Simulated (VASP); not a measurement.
# PbO (P4/nmm) in VASP: G0W0 quasiparticle levels with PBE

Aim: the G0W0 quasiparticle levels of PbO with PBE.

Program: VASP 6.6.1. These are calculated values, not measurements. Logs are shortened: lines on timing, memory, paths and dates and some standing lists are left out, and cuts for length are marked.

## (1) The cell of the first run

It takes space group P4/nmm (No. 129, tetragonal). Conventional cell: a = 3.980 Å, b = 3.980 Å, c = 5.001 Å, α = 90.00°, β = 90.00°, γ = 90.00°. Within 3.1 Å of Pb (site symmetry 4mm) lie 4 O at 2.32 Å. Within 3.1 Å of O (site symmetry -4m2) lie 4 Pb at 2.32 Å and 4 O at 2.81 Å.

## (2) G0W0 quasiparticle levels, PBE

Input file POSCAR:

```
PbO
1.0
    3.9804039041      0.0000000000      0.0000000000
    0.0000000000      3.9804039041      0.0000000000
    0.0000000000      0.0000000000      5.0009130147
Pb O
2 2
Direct
    0.0000000000      0.5000000000      0.2366325594
    0.5000000000      0.0000000000      0.7633674406
    0.0000000000      0.0000000000      0.0000000000
    0.5000000000      0.5000000000      0.0000000000
```

Input file INCAR.step1:

```
  PREC = Accurate
  ENCUT = 500
  EDIFF = 1E-8
  ISMEAR = 0
  SIGMA = 0.01
  LREAL = F
  LASPH = T
  NELM = 100
  ALGO = Normal
  LWAVE = T
  LCHARG = F
  GGA = PE
```

Input file INCAR.step2:

```
  PREC = Accurate
  ENCUT = 500
  EDIFF = 1E-8
  ISMEAR = 0
  SIGMA = 0.01
  LREAL = F
  LASPH = T
  NELM = 1
  ALGO = Exact
  LWAVE = T
  LCHARG = F
  GGA = PE
  NBANDS = 201
  LOPTICS = T
  ISTART = 1
```

Input file INCAR.step3:

```
  PREC = Accurate
  ENCUT = 500
  EDIFF = 1E-8
  ISMEAR = 0
  SIGMA = 0.01
  LREAL = F
  LASPH = T
  ALGO = EVGW0
  LWAVE = F
  LCHARG = F
  GGA = PE
  NELMGW = 1
  NBANDS = 201
  ENCUTGW = 100.0
  NOMEGA = 96
  PRECFOCK = Fast
  ISTART = 1
  NBANDSGW = 30
  OMEGAMAX = 20
```

Input file KPOINTS:

```
regular mesh
0
Gamma
  4 4 4
```

Potentials or basis: VASP PAW PBE potentials, release 64 (Pb_d_GW, O_GW).

The run is started by

```bash
$ cat potpaw_PBE.64/Pb_d_GW/POTCAR potpaw_PBE.64/O_GW/POTCAR > POTCAR
$ cp INCAR.step1 INCAR
$ mpirun -np 1 vasp_std > vasp.out
$ cp INCAR.step2 INCAR
$ mpirun -np 1 vasp_std > vasp.out
$ cp INCAR.step3 INCAR
$ mpirun -np 1 vasp_std > vasp.out
```

OUTCAR:

```text
PREC = Accurate
   ENCUT = 500
   EDIFF = 1E-8
   ISMEAR = 0
   LREAL = F
   LASPH = T
   GGA = PE
   NELMGW = 1
   ENCUTGW = 100.0
   PRECFOCK = Fast
   ISTART = 1

 ion  position               nearest neighbor table
   1  0.000  0.500  0.237-   3 2.32   4 2.32   3 2.32   4 2.32
   2  0.500  0.000  0.763-   3 2.32   4 2.32   4 2.32   3 2.32
   3  0.000  0.000  0.000-   1 2.32   2 2.32   1 2.32   2 2.32
   4  0.500  0.500  0.000-   1 2.32   2 2.32   2 2.32   1 2.32

  LATTYP: Found a simple tetragonal cell.
 ALAT       =     3.9804039041
 C/A-ratio  =     1.2563833056

  Lattice vectors:

 A1 = (   3.9804039041,   0.0000000000,   0.0000000000)
 A2 = (   0.0000000000,   3.9804039041,   0.0000000000)
 A3 = (   0.0000000000,   0.0000000000,   5.0009130147)

Analysis of symmetry for initial positions (statically):
=====================================================================
 Subroutine PRICEL returns:
 Original cell was already a primitive cell.

 Routine SETGRP: Setting up the symmetry group for a
 simple tetragonal supercell.

 Subroutine GETGRP returns: Found 16 space group operations
 (whereof  8 operations were pure point group operations)
 out of a pool of 16 trial point group operations.

The static configuration has the point symmetry D_2d.
 The point group associated with its full space group is D_4h.

Analysis of symmetry for dynamics (positions and initial velocities):
=====================================================================
 Subroutine PRICEL returns:
 Original cell was already a primitive cell.

 Routine SETGRP: Setting up the symmetry group for a
 simple tetragonal supercell.

 Subroutine GETGRP returns: Found 16 space group operations
 (whereof  8 operations were pure point group operations)
 out of a pool of 16 trial point group operations.

The dynamic configuration has the point symmetry D_2d.
 The point group associated with its full space group is D_4h.

 Subroutine INISYM returns: Found 16 space group operations
 (whereof  8 operations are pure point group operations),
 and found     1 'primitive' translations

----------------------------------------------------------------------------------------

                                     Primitive cell

  volume of cell :      79.2325

  direct lattice vectors                    reciprocal lattice vectors
     3.980403904  0.000000000  0.000000000     0.251230786  0.000000000  0.000000000
     0.000000000  3.980403904  0.000000000     0.000000000  0.251230786  0.000000000
     0.000000000  0.000000000  5.000913015     0.000000000  0.000000000  0.199963486

  length of vectors
     3.980403904  3.980403904  5.000913015     0.251230786  0.251230786  0.199963486

  position of ions in fractional coordinates (direct lattice)
     0.000000000  0.500000000  0.236632559
     0.500000000  0.000000000  0.763367441
     0.000000000  0.000000000  0.000000000
     0.500000000  0.500000000  0.000000000

  ion indices of the primitive-cell ions
   primitive index   ion index
                 1           1
                 2           2
                 3           3
                 4           4

----------------------------------------------------------------------------------------

 KPOINTS: regular mesh

Automatic generation of k-mesh.
 Grid dimensions read from file:
 generate k-points for:    4    4    4

 Generating k-lattice:

  Cartesian coordinates                     Fractional coordinates (reciprocal lattice)
     0.062807696  0.000000000  0.000000000     0.250000000  0.000000000  0.000000000
     0.000000000  0.062807696  0.000000000     0.000000000  0.250000000  0.000000000
     0.000000000  0.000000000  0.049990872     0.000000000  0.000000000  0.250000000

  Length of vectors
     0.062807696  0.062807696  0.049990872

  Shift w.r.t. Gamma in fractional coordinates (k-lattice)
     0.000000000  0.000000000  0.000000000

 Subroutine IBZKPT returns following result:
 ===========================================

 Found     18 irreducible k-points:

 Following reciprocal coordinates:
            Coordinates               Weight
  0.000000  0.000000  0.000000      1.000000
  0.250000  0.000000  0.000000      4.000000
  0.500000  0.000000  0.000000      2.000000
  0.250000  0.250000  0.000000      4.000000
  0.500000  0.250000  0.000000      4.000000
  0.500000  0.500000  0.000000      1.000000
[... 10 lines left out ...]
  0.500000  0.250000  0.500000      4.000000
  0.500000  0.500000  0.500000      1.000000
   k-points           NKPTS =     18   k-points in BZ     NKDIM =     64   number of bands    NBANDS=    201
   number of dos      NEDOS =    301   number of ions     NIONS =      4
   total plane-waves  NPLWV =  32400
   dimension x,y,z NGX =    30 NGY =   30 NGZ =   36
   dimension x,y,z NGXF=    60 NGYF=   60 NGZF=   72
   ions per type =               2   2
   NGX,Y,Z   is equivalent  to a cutoff of  12.53, 12.53, 11.97 a.u.
   NGXF,Y,Z  is equivalent  to a cutoff of  25.06, 25.06, 23.94 a.u.
 SYSTEM =  unknown system
   PREC   = accura    normal or accurate (medium, high low for compatibility)
   ISTART =      1    job   : 0-new  1-cont  2-samecut
   ICHARG =      0    charge: 1-file 2-atom 10-const
   ISPIN  =      1    spin polarized calculation?
   LNONCOLLINEAR =      F non collinear calculations
   LSORBIT =      F    spin-orbit coupling
   LASPH  =      T    aspherical Exc in radial PAW
   ENCUT  =  500.0 eV  36.75 Ry    6.06 a.u.   7.26  7.26  9.12*2*pi/ulx,y,z
   NELM   =     60;   NELMIN=  2; NELMDL=  0     # of ELM steps
   EDIFF  = 0.1E-07   stopping-criterion for ELM
   LREAL  =      F    real-space projection
   EDIFFG = 0.1E-06   stopping-criterion for IOM
   NSW    =      0    number of steps for IOM
   IBRION =     -1    ionic relax: 0-MD 1-quasi-New 2-CG
   NFREE  =      0    steps in history (QN), initial steepest desc. (CG)
   ISIF   =      0    stress and relaxation
   ISYM   =      3    0-nonsym 1-usesym 2-fastsym
   POTIM  = 0.5000    time-step for ionic-motion
   TEBEG  =    0.0;   TEEND  =   0.0 temperature during run
   PSTRESS=    0.0 pullay stress
   NELECT =      44.0000    total number of electrons
   NUPDOWN=      -1.0000    fix difference up-down
   EMIN   =  10.00;   EMAX   =-10.00  energy-range for DOS
   EFERMI =   0.00;   METHOD = LEGACY
   ISMEAR =     0;   SIGMA  =   0.01  broadening in eV -4-tet -1-fermi 0-gaus
   EFERMI_NEDOS =   21; number of points for ismear=-14 and -15
   IALGO  =     38    algorithm
   IMIX   =      4    mixing-type and parameters
     AMIX     =   0.40;   BMIX     =  1.00
     AMIX_MAG =   1.60;   BMIX_MAG =  1.00
  volume/ion in A,a.u.               =      19.81       133.67
  Fermi-wavevector in a.u.,A,eV,Ry     =   1.345626  2.542865 24.636214  1.810711
  Thomas-Fermi vector in A             =   2.473524
   LORBIT       =      0    0 simple, 1 ext, 2 COOP (PROOUT), +10 PAW based schemes
   GGA     = PE    functional components
   LHFCALC =     T    Hartree Fock is set to
   PRECFOCK=fast      Normal, Fast or Accurate (Low or Medium for compatibility)
   ENCUT4O =  -1.0   cutoff for four orbital integrals eV
   NKREDX  =     1    reduce k-point grid by
   NKREDY  =     1    reduce k-point grid by
   NKREDZ  =     1    reduce k-point grid by
   AEXX    =    1.0000 exact exchange contribution
   HFSCREEN=    0.0000 screening length (either q_TF or 0.3 A-1)
   HFSCREENC=   0.0000 screening length for correlation (either q_TF or 0.3 A-1)
   ENCUTFOCK=  -1.0 apply spherical cutoff to Coloumb kernel
   IVDW    =     0    specifies the selected vdW correction
   LEPSILON=     F    determine dielectric tensor
   LRPA    =     F    only Hartree local field effects (RPA)
   LRPAFORCE           =     F    calculate RPA forces
   ENCUTGW             = 100.0    cutoff for response function in eV
   ENCUTGWSOFT         =  80.0    soft cutoff for Coulomb kernel in GW response function in eV
   ENCUTLF             =  -1.0    cutoff for local field effects
   NELMGW              =     1    number of iterations in solving QP/BSE equation
   NELMHF              =     1    number of iterations in the inner HF iteration
   NKREDLFX            =     1    NKREDLFY  =   1   NKREDLFZ  =   1
 non-spin polarized calculation
 Gauss-broadening in eV      SIGMA  =   0.01
  energy-cutoff  :      500.00
  volume of cell :       79.23
 maximum number of plane-waves:      2040
 NGX is ok and might be reduce to    30
   NGX = 15   NGY = 15   NGZ = 19
 maximum number of plane-waves:       200
 NGX is ok and might be reduce to    14

 QP shifts <psi_nk| G(iteration)W_0 |psi_nk>: iteration 1
 for sc-GW calculations column KS-energies equals QP-energies in previous step
 and V_xc(KS)=  KS-energies - (<T + V_ion + V_H > + <T+V_H+V_ion>^1  + <V_x>^1)

 k-point   1 :       0.0000    0.0000    0.0000
  band No.  KS-energies  QP-energies   sigma(KS)   V_xc(KS)     V^pw_x(r,r')   Z            occupation Imag(sigma)

      1    -135.9768    -160.4870     -28.7550       5.4403     -36.1549       0.7168       2.0000       0.1421
      2    -135.9768    -160.4870     -28.7550       5.4403     -36.1549       0.7168       2.0000       0.1421
      3     -15.9412     -16.6494     -19.2560     -18.0988     -29.6334       0.6120       2.0000       1.2450
      4     -15.3926     -18.1478     -20.3200     -15.9815     -29.0368       0.6351       2.0000       0.7430
      5     -13.5081     -21.2007     -20.2936      -9.9810     -25.3135       0.7459       2.0000       0.2968
      6     -13.5081     -21.2007     -20.2936      -9.9810     -25.3135       0.7459       2.0000       0.2968
[... 22 lines left out ...]
     29      10.0123       9.9094      -9.0334      -8.8996      -4.5581       0.7691       0.0000      -0.1842
     30      10.5634      10.2113      -7.4453      -7.0073      -2.7136       0.8039       0.0000      -0.2696

 k-point   2 :       0.2500    0.0000    0.0000
  band No.  KS-energies  QP-energies   sigma(KS)   V_xc(KS)     V^pw_x(r,r')   Z            occupation Imag(sigma)

      1    -135.9768    -160.7495     -28.7550       5.4409     -36.1548       0.7244       2.0000       0.1421
      2    -135.9768    -160.7495     -28.7550       5.4409     -36.1548       0.7244       2.0000       0.1421
      3     -15.8167     -16.8367     -19.5300     -17.8594     -29.6408       0.6105       2.0000       1.1517
      4     -15.4385     -17.9705     -20.2774     -16.2767     -29.1711       0.6329       2.0000       0.7980
      5     -13.4792     -21.2226     -20.3186      -9.9774     -25.3261       0.7488       2.0000       0.2884
      6     -13.4730     -21.1957     -20.3047      -9.9584     -25.3130       0.7464       2.0000       0.2787
[... 22 lines left out ...]
     29      10.4957      10.2956      -8.5005      -8.2439      -3.9229       0.7800       0.0000      -0.2171
     30      13.3667      13.2897      -9.1596      -9.0588      -4.0662       0.7647       0.0000      -0.3817

 k-point   3 :       0.5000    0.0000    0.0000
  band No.  KS-energies  QP-energies   sigma(KS)   V_xc(KS)     V^pw_x(r,r')   Z            occupation Imag(sigma)
[... 505 lines left out ...]
     29      13.4384      13.2963      -9.1283      -8.9456      -4.1047       0.7776       0.0000      -0.3181
     30      13.4384      13.2963      -9.1283      -8.9456      -4.1047       0.7776       0.0000      -0.3181

 k-point  18 :       0.5000    0.5000    0.5000
  band No.  KS-energies  QP-energies   sigma(KS)   V_xc(KS)     V^pw_x(r,r')   Z            occupation Imag(sigma)

      1    -135.9769    -160.4670     -28.7545       5.4397     -36.1544       0.7162       2.0000       0.1421
      2    -135.9769    -160.4670     -28.7545       5.4397     -36.1544       0.7162       2.0000       0.1421
      3     -15.5576     -17.6762     -20.1815     -16.8120     -29.4115       0.6288       2.0000       0.9017
      4     -15.5576     -17.6762     -20.1815     -16.8120     -29.4115       0.6288       2.0000       0.9017
      5     -13.3765     -21.0876     -20.2818      -9.8532     -25.1796       0.7394       2.0000       0.1659
      6     -13.3765     -21.0876     -20.2818      -9.8532     -25.1796       0.7394       2.0000       0.1659
[... 22 lines left out ...]
     29      13.6569      13.4096      -9.1371      -8.8205      -4.1776       0.7811       0.0000      -0.3175
     30      13.6569      13.4096      -9.1371      -8.8205      -4.1776       0.7811       0.0000      -0.3175
```

Wall time 43 min (1 thread of Intel Xeon 6975P-C (Granite Rapids), shared host); peak memory 1.8 GiB.

What came out:

- Quasiparticle gap: 1.61 eV
- Least direct quasiparticle gap: 2.20 eV
- Band gap of the starting levels on the mesh: 1.23 eV
- Least direct gap of the starting levels on the mesh: 2.27 eV

Caveat: the k points lie up to 0.39 Å⁻¹ apart; bands, screening cutoff and mesh are small and nothing is extrapolated, so the quasiparticle values aren't converged; spin-orbit coupling is left out, which moves the levels of the heavy elements.
